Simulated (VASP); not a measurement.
Runs of VASP 6.6.1 on LiF. The structure is that of space group Fm-3m (No. 225), or close to it. The cells are those of the table. 

```csv
task,cell,k mesh,cutoff (eV),smearing,gap on the mesh (eV),pressure (GPa)
single point,"a = 2.834 Å, angles 60.0°, 2 atoms",10 × 10 × 10,750,gaussian 0.02 eV,9.04,(b)
single point,"a = 2.834 Å, angles 60.0°, 2 atoms",8 × 8 × 8,520,gaussian 0.1 eV,9.06,-
single point,"a = 3.312 Å, angles 60.0°, 2 atoms",6 × 6 × 6,750,gaussian 0.1 eV,5.92,-13.1
relaxation of cell and atoms,"relaxed from a = 3.312 Å, angles 60.0°, 2 atoms",8 × 8 × 8,600,gaussian 0.1 eV,(a),-0.2
```

Alike in all rows: level PBEsol; potentials or basis VASP PAW PBE potentials, release 64 (Li_sv, F); no spin polarisation.

Question: Estimate the missing entries.

Answer: (a) 9.03; (b) -0.4.

Caveats: the PAW data sets were made with another functional, which shifts forces and pressure a little; the cutoff is under 1.25 times the usual one of these potentials, so pressure, stress and relaxed cells hold a basis-set (Pulay) error (some runs).

A k mesh can miss the band edges.

Wall times with 2 atoms in the input: PBEsol single point (3 runs), 5.3 to 15 s each; PBEsol cell relaxation, 27 s. They ran on one MPI rank of Intel Xeon Platinum 8259CL (Skylake/Cascade Lake) or Intel Xeon Platinum 8488C (Sapphire Rapids). Each time covers all that its run computed. The hosts were shared with other jobs, which can slow a run.
